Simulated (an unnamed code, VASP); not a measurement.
# One calculation of Ge, two programs

```xyz
2
Lattice="0.0000 2.8289 2.8289 2.8289 0.0000 2.8289 2.8289 2.8289 0.0000" Properties=species:S:1:pos:R:3 pbc="T T T"
Ge    4.2434    4.2434    4.2434
Ge    2.8289    2.8289    2.8289
```

Alike in both runs: task single point; functional PBE0; k mesh 4 × 4 × 4; occupations fermi-dirac, width 0.05 eV; no spin polarisation.

|  | VASP | unnamed code |
| --- | --- | --- |
| version | VASP 6.6.1 | unnamed code |
| potentials or method | VASP PAW PBE potentials, release 64 (Ge_d) | unnamed-code PAW |
| plane-wave cutoff (eV) | 520 | 420 |
| valence electrons in the cell | 28 | 28 |

|  | VASP | unnamed code | unnamed code less VASP |
| --- | --- | --- | --- |
| gap on the k mesh at the Fermi level (eV) | 1.59 | 1.53 | -0.066 |
| least direct gap on the mesh (eV) | 1.68 | 1.60 | -0.077 |
| pressure (GPa) | 0.8 | 1.0 | +0.14 |

The k mesh is coarse, so the values compare programs but aren't converged.

How long it took:

|  | VASP | unnamed code |
| --- | --- | --- |
| wall time | not given | 10 s |
| run on | 1 core | 2 threads |
| processor | Intel Xeon Platinum 8488C (Sapphire Rapids) | Intel Xeon Platinum 8488C (Sapphire Rapids) |
| launch command | `mpirun -np 1 vasp_std > vasp.out` | `dft run input.yaml --threads 2 --pin off --max-ram 5632MiB --backend cpu --events-out ev --progress --plain --runs-dir out` |

Each time is that of a single run on a shared host, so it is rough. A run may also have computed things that aren't shown. The unnamed code was a development build. These times show the scale of the cost.
